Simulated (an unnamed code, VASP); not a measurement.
**AgSnF3: VASP beside the unnamed code**

```xyz
10
Lattice="5.5269 0.0000 0.0000 -2.7635 4.7865 0.0000 0.0000 0.0000 7.0458" Properties=species:S:1:pos:R:3 pbc="T T T"
Ag    0.0000    3.1910    5.2843
Ag    2.7635    1.5955    1.7614
Sn    0.0000    0.0000    0.0000
Sn    0.0000    0.0000    3.5229
F     2.7635    3.1950    5.2843
F     1.3782    0.7957    5.2843
F     4.1487    0.7957    5.2843
F     0.0000    1.5914    1.7614
F     1.3852    3.9907    1.7614
F    -1.3852    3.9907    1.7614
```

Alike in both runs: functional PBE; k mesh 6 × 6 × 4; occupations gaussian, width 0.02 eV; no spin polarisation.

The unnamed code relaxed the structure, and its values are those at the end. VASP's run is a single point on that final structure, the one shown.

|  | VASP | unnamed code |
| --- | --- | --- |
| version | VASP 6.6.1 | unnamed code |
| potentials or method | VASP PAW PBE potentials, release 64 (Ag, Sn_d, F) | scalar-relativistic, plane waves, PAW |
| plane-wave cutoff (eV) | 520 | 420 |
| valence electrons in the cell | 92 | 108 |

The unnamed code gave:

* gap on the k mesh at the Fermi level (eV): 0.83
* least direct gap on the mesh (eV): 0.84
* pressure (GPa): 0.0
* rms of the force components (eV/Å): 0.000

Task: What did VASP give for the same quantities?

Result: gap on the k mesh at the Fermi level (eV): 0.83; least direct gap on the mesh (eV): 0.84; pressure (GPa): -0.1; rms of the force components (eV/Å): 0.007.

VASP's potentials hold 92 valence electrons a cell and the unnamed code's 108, so a difference there can come from the potentials and not from the codes.

Run times:

|  | VASP | unnamed code |
| --- | --- | --- |
| wall time | not given | 128 s |
| run on | 1 core | 1 thread |
| processor | AMD EPYC 7R43 (Zen 3) | AMD EPYC (Zen 3) |
| launch command | `mpirun -np 1 vasp_std > vasp.out` | `dft run input.yaml --threads 1 --pin off --max-ram 2560MiB --backend cpu --events-out ev --progress --plain --runs-dir out` |

Each run was timed once on a host shared with other jobs, which can slow it. The unnamed code's time covers its whole relaxation, of 4 steps. The unnamed code was a development build.
